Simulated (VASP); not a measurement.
# Mg3Sc (P1) in VASP: single point with LDA

Aim: the single point of Mg3Sc with LDA.

Program: VASP 6.6.1. These are calculated values, not measurements. Logs are shortened: lines on timing, memory, paths and dates and some standing lists are left out, and cuts for length are marked.

## (1) The cell of the first run

The typed cell holds 4 atoms: a = 4.513 Å, b = 4.513 Å, c = 4.513 Å, α = 90.00°, β = 90.00°, γ = 90.00°.

## (2) Single point, LDA

INCAR

```
PREC     = Accurate       # precision mode
ENCUT    = 600            # plane-wave cutoff, eV
EDIFF    = 1E-6           # SCF threshold, eV
ISMEAR   = 1              # smearing method
SIGMA    = 0.15           # smearing width, eV
LREAL    = F              # projectors in reciprocal space
LASPH    = T              # aspherical terms in the spheres
NELM     = 120            # most SCF steps
ALGO     = Normal         # electronic algorithm
ISIF     = 2              # what is computed and relaxed
LWAVE    = F              # write WAVECAR
LCHARG   = T              # write CHGCAR
GGA      = CA             # functional
LELF     = T              # ELF
LVHAR    = T            
NBANDS   = 16             # bands
GGA_COMPAT= F
```

KPOINTS

```
Automatic mesh
0
Gamma
  4 4 4
```

POSCAR

```
Mg3Sc
1.0
    4.5131440000      0.0000000000      0.0000000000
    0.0000000000      4.5131440000      0.0000000000
    0.0000000000      0.0000000000      4.5131440000
Mg Sc
3 1
Direct
    0.5208347288      0.4876443019     -0.0234766796
    0.4873338854      0.0023951307      0.4961374153
   -0.0039121216      0.5042107427      0.4730777116
    0.0322351263      0.0073317615     -0.0074345509
```

Potentials or basis: VASP PAW LDA potentials, release 64 (Mg, Sc_sv).

Run with:

```console
$ cat potpaw_LDA.64/Mg/POTCAR potpaw_LDA.64/Sc_sv/POTCAR > POTCAR
$ mpirun -np 1 vasp_std > vasp.out
```

OUTCAR:

```text
PREC = Accurate
   ENCUT = 600
   EDIFF = 1E-6
   ISMEAR = 1
   LREAL = F
   LASPH = T
   NELM = 120
   ISIF = 2
   GGA = CA

 ion  position               nearest neighbor table
   1  0.521  0.488  0.977-   2 3.09   4 3.09   3 3.10   3 3.13   4 3.17   2 3.18   2 3.21   4 3.22
                             3 3.26   3 3.28   4 3.29   2 3.30
   2  0.487  0.002  0.496-   4 3.04   4 3.06   1 3.09   3 3.16   3 3.17   1 3.18   1 3.21   3 3.22
                             3 3.23   1 3.30   4 3.33   4 3.35
   3  0.996  0.504  0.473-   1 3.10   4 3.12   1 3.13   4 3.14   2 3.16   2 3.17   2 3.22   2 3.23
                             4 3.25   1 3.26   4 3.27   1 3.28
   4  0.032  0.007  0.993-   2 3.04   2 3.06   1 3.09   3 3.12   3 3.14   1 3.17   1 3.22   3 3.25
                             3 3.27   1 3.29   2 3.33   2 3.35

  LATTYP: Found a simple cubic cell.
 ALAT       =     4.5131440000

  Lattice vectors:

 A1 = (   4.5131440000,   0.0000000000,   0.0000000000)
 A2 = (   0.0000000000,   4.5131440000,   0.0000000000)
 A3 = (   0.0000000000,   0.0000000000,   4.5131440000)

Analysis of symmetry for initial positions (statically):
=====================================================================
 Subroutine PRICEL returns:
 Original cell was already a primitive cell.

 Routine SETGRP: Setting up the symmetry group for a
 simple cubic supercell.

 Subroutine GETGRP returns: Found  1 space group operations
 (whereof  1 operations were pure point group operations)
 out of a pool of 48 trial point group operations.

The static configuration has the point symmetry C_1 .

Analysis of symmetry for dynamics (positions and initial velocities):
=====================================================================
 Subroutine PRICEL returns:
 Original cell was already a primitive cell.

 Routine SETGRP: Setting up the symmetry group for a
 simple cubic supercell.

 Subroutine GETGRP returns: Found  1 space group operations
 (whereof  1 operations were pure point group operations)
 out of a pool of 48 trial point group operations.

The dynamic configuration has the point symmetry C_1 .

 Subroutine INISYM returns: Found  1 space group operations
 (whereof  1 operations are pure point group operations),
 and found     1 'primitive' translations

----------------------------------------------------------------------------------------

                                     Primitive cell

  volume of cell :      91.9258

  direct lattice vectors                    reciprocal lattice vectors
[... 95 lines left out ...]
   IBRION =     -1    ionic relax: 0-MD 1-quasi-New 2-CG
   NFREE  =      0    steps in history (QN), initial steepest desc. (CG)
   ISIF   =      2    stress and relaxation
   ISYM   =      2    0-nonsym 1-usesym 2-fastsym
   POTIM  = 0.5000    time-step for ionic-motion
   TEBEG  =    0.0;   TEEND  =   0.0 temperature during run
   PSTRESS=    0.0 pullay stress
   NELECT =      17.0000    total number of electrons
   NUPDOWN=      -1.0000    fix difference up-down
   EMIN   =  10.00;   EMAX   =-10.00  energy-range for DOS
   EFERMI =   0.00;   METHOD = LEGACY
   ISMEAR =     1;   SIGMA  =   0.15  broadening in eV -4-tet -1-fermi 0-gaus
   EFERMI_NEDOS =   21; number of points for ismear=-14 and -15
   IALGO  =     38    algorithm
   IMIX   =      4    mixing-type and parameters
     AMIX     =   0.40;   BMIX     =  1.00
     AMIX_MAG =   1.60;   BMIX_MAG =  1.00
  volume/ion in A,a.u.               =      22.98       155.09
  Fermi-wavevector in a.u.,A,eV,Ry     =   0.932707  1.762561 11.836287  0.869943
  Thomas-Fermi vector in A             =   2.059333
   LORBIT       =      0    0 simple, 1 ext, 2 COOP (PROOUT), +10 PAW based schemes
   GGA     = CA    functional components
   LHFCALC =     F    Hartree Fock is set to
   AEXX    =    0.0000 exact exchange contribution
   IVDW    =     0    specifies the selected vdW correction
   LEPSILON=     F    determine dielectric tensor
   LRPA    =     F    only Hartree local field effects (RPA)
 non-spin polarized calculation
 Methfessel and Paxton  Order N= 1 SIGMA  =   0.15
  energy-cutoff  :      600.00
  volume of cell :       91.93
 maximum number of plane-waves:      3112
   NGX = 19   NGY = 19   NGZ = 19

 number of electron      16.9999997 magnetization

 Free energy of the ion-electron system (eV)
  ---------------------------------------------------
  ext. energy  EPLUGINS =         0.00000000
  ---------------------------------------------------
  free energy    TOTEN  =       -12.24772848 eV

  energy without entropy =      -12.26346087  energy(sigma->0) =      -12.25297261

 E-fermi :   2.7343     XC(G=0):  -9.1239

 val. band max:        2.7204149379   @ k =   0.0000   0.0000   0.5000
 cond. band min:       2.8241148548   @ k =   0.2500   0.2500   0.2500
 fundamental gap:      0.1036999169
 Fermi energy:         2.7343166502

 k-point     1 :       0.0000    0.0000    0.0000
  band No.  band energies     occupation
      1     -46.4620      2.00000
      2     -25.4394      2.00000
      3     -25.4387      2.00000
      4     -25.4372      2.00000
      5      -3.7396      2.00000
      6       1.9596      2.00000
[... 433 lines left out ...]
      3     -25.4418      2.00000
      4     -25.4402      2.00000
      5      -2.3432      2.00000
      6       0.9090      2.00000
[... 8 lines left out ...]
     15       6.8482      0.00000
     16       6.8672      0.00000

 [... further k-points ...]

------------------------ aborting loop because EDIFF is reached ----------------------------------------

  FORCE on cell =-STRESS in cart. coord.  units (eV):
  Direction    XX          YY          ZZ          XY          YZ          ZX
  --------------------------------------------------------------------------------------
  -------------------------------------------------------------------------------------
  Total       -1.5586443     -1.6494831     -1.4051264      0.0500273      0.0419043     -0.0416940
  in kB      -27.1656446    -28.7488764    -24.4899786      0.8719277      0.7303514     -0.7266855
  external PRESSURE =     -26.8014999 kB  Pullay stress =       0.0000000 kB

 VOLUME and BASIS-vectors are now :
 -----------------------------------------------------------------------------
  energy-cutoff  :      600.00
  volume of cell :       91.93
      direct lattice vectors                 reciprocal lattice vectors
     4.513144000  0.000000000  0.000000000     0.221575026  0.000000000  0.000000000
     0.000000000  4.513144000  0.000000000     0.000000000  0.221575026  0.000000000
     0.000000000  0.000000000  4.513144000     0.000000000  0.000000000  0.221575026

 POSITION                                       TOTAL-FORCE (eV/Angst)
 -----------------------------------------------------------------------------------
      2.35060      2.20081      4.40719        -0.061891      0.232481      0.133746
      2.19941      0.01081      2.23914         0.417547     -0.040411     -0.144489
      4.49549      2.27558      2.13507         0.209528     -0.003597      0.184264
      0.14548      0.03309      4.47959        -0.565184     -0.188473     -0.173521
 -----------------------------------------------------------------------------------
    total drift:                               -0.000311      0.000045     -0.000108

  FREE ENERGIE OF THE ION-ELECTRON SYSTEM (eV)
  ---------------------------------------------------
  free  energy   TOTEN  =       -12.2477284769 eV

  energy  without entropy=      -12.2634608736  energy(sigma->0) =      -12.25297261
```

OSZICAR:

```text
N       E                     dE             d eps       ncg     rms          rms(c)
DAV:   1     0.949036097040E+02    0.94904E+02   -0.68677E+03  1176   0.971E+02
DAV:   2    -0.984655835062E+01   -0.10475E+03   -0.10153E+03  1160   0.275E+02
DAV:   3    -0.131877575719E+02   -0.33412E+01   -0.31851E+01  1872   0.513E+01
DAV:   4    -0.132601619783E+02   -0.72404E-01   -0.72102E-01  1408   0.669E+00
DAV:   5    -0.132615773514E+02   -0.14154E-02   -0.14151E-02  1736   0.859E-01    0.537E+00
DAV:   6    -0.123472826658E+02    0.91429E+00   -0.36035E+00  1856   0.199E+01    0.144E+00
DAV:   7    -0.122851167965E+02    0.62166E-01   -0.19797E-01  1944   0.418E+00    0.953E-01
DAV:   8    -0.122503133381E+02    0.34803E-01   -0.97132E-02  1936   0.257E+00    0.366E-01
DAV:   9    -0.122492796725E+02    0.10337E-02   -0.33761E-02  1872   0.212E+00    0.216E-01
DAV:  10    -0.122478582268E+02    0.14214E-02   -0.97605E-03  1776   0.109E+00    0.692E-02
DAV:  11    -0.122477273671E+02    0.13086E-03   -0.63249E-04  1832   0.273E-01    0.541E-03
DAV:  12    -0.122477302696E+02   -0.29026E-05   -0.39890E-05  1944   0.360E-02    0.780E-03
DAV:  13    -0.122477287708E+02    0.14988E-05   -0.13866E-05  1752   0.425E-02    0.351E-03
DAV:  14    -0.122477284769E+02    0.29395E-06   -0.11669E-06  1088   0.133E-02
   1 F= -.12247728E+02 E0= -.12252973E+02  d E =0.157324E-01
```

stdout:

```text
POSCAR found type information on POSCAR MgSc
 POSCAR found :  2 types and       4 ions
 scaLAPACK will be used
 LDA part: xc-table for (Slater(with rela. corr.)+CA(PZ))
 , standard interpolation
 POSCAR, INCAR and KPOINTS ok, starting setup
 FFT: planning ... GRIDC
 FFT: planning ... GRID_SOFT
 FFT: planning ... GRID
 WAVECAR not read
 entering main loop
```

Wall time 51 s (1 thread of Intel Xeon (Emerald Rapids), shared host); peak memory 0.22 GiB.

What came out:

| Property | Result |
| --- | --- |
| Free energy | -12.2477 eV |
| Pressure | -2.7 GPa |
| Largest force | 0.621 eV/Å |
| Band gap on the k mesh | zero (an odd number of electrons rules out a gap without spin polarisation) |

Forces in eV/Å, atoms in the order of the input:
```
Mg  -0.062  0.232  0.134
Mg   0.418 -0.040 -0.144
Mg   0.210 -0.004  0.184
Sc  -0.565 -0.188 -0.174
```

Stress tensor (GPa, compression positive):
```
-2.72  0.09 -0.07
 0.09 -2.87  0.07
-0.07  0.07 -2.45
```

The gap in the log of VASP goes by the Fermi energy; the results here count the filled bands.